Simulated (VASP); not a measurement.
# Pd: relaxation of cell and atoms with PBEsol

Pd:

```
Pd
1.0
     0.00000    1.94650    1.94650
     1.94650    0.00000    1.94650
     1.94650    1.94650    0.00000
Pd
1
Cartesian
  0.0000 0.0000 0.0000
```

| Item | Value |
| --- | --- |
| Program | VASP 6.6.1 |
| Task | relaxation of cell and atoms |
| Functional | PBEsol |
| Potentials or basis | VASP PAW PBE potentials, release 64 (Pd) |
| Cutoff | 500 eV |
| k mesh | 14 × 14 × 14 |
| Occupations | fermi-dirac, width 0.05 eV |
| Spin | no spin polarisation |
| Dipole correction | no |
| Further INCAR settings | ALGO = Normal; EDIFF = 1e-07; IBRION = 2; EDIFFG = -0.01; NSW = 80; ISIF = 3 |

The relaxed volume is 14.55 Å³/atom. The relaxed cell is a = 2.740 Å, b = 2.740 Å, c = 2.740 Å, α = 60.00°, β = 60.00°, γ = 60.00°, the space group after relaxing (to 0.1 Å) is Fm-3m (No. 225) and the energy gained by relaxing is 1.8 meV/atom. The ionic steps are 3. The pressure after relaxing is 0.0 GPa and the band gap on the k mesh is zero (bands 5 and 6 overlap by 1.63 eV).

Step by step:
```
step  energy change (eV)  largest force (eV/Å)  pressure (GPa)  volume (Å³)
   1              0.0000                0.0000           -2.71        14.75
   2              0.0029                0.0000            4.79        14.22
   3             -0.0018                0.0000           -0.01        14.55
```

Final structure:
```
CELL_PARAMETERS angstrom
0.00000 1.93747 1.93747
1.93747 0.00000 1.93747
1.93747 1.93747 0.00000
ATOMIC_POSITIONS crystal
Pd 0.00000 0.00000 0.00000
```

Levels at points of the mesh, in eV from the Fermi level:
| k point | band 1 | band 2 | band 3 | band 4 | band 5 | band 6 | band 7 | band 8 | band 9 |
| --- | --- | --- | --- | --- | --- | --- | --- | --- | --- |
| (0.00, 0.00, 0.00) | -7.35 | -2.92 | -2.92 | -2.92 | -1.25 | -1.25 | 17.13 | 21.98 | 21.98 |
| (0.50, 0.00, 0.00) | -5.45 | -2.96 | -2.96 | -0.02 | -0.02 | 0.89 | 7.38 | 16.49 | 21.15 |
| (0.50, 0.50, 0.00) | -5.54 | -5.25 | -0.04 | 0.30 | 0.30 | 3.25 | 10.86 | 13.19 | 13.19 |

Wall time 21 s on 1 thread of Intel Xeon 8481C (shared host), peak memory 0.14 GiB.

Caveat: the PAW data sets were made with another functional, which shifts forces and pressure a little.
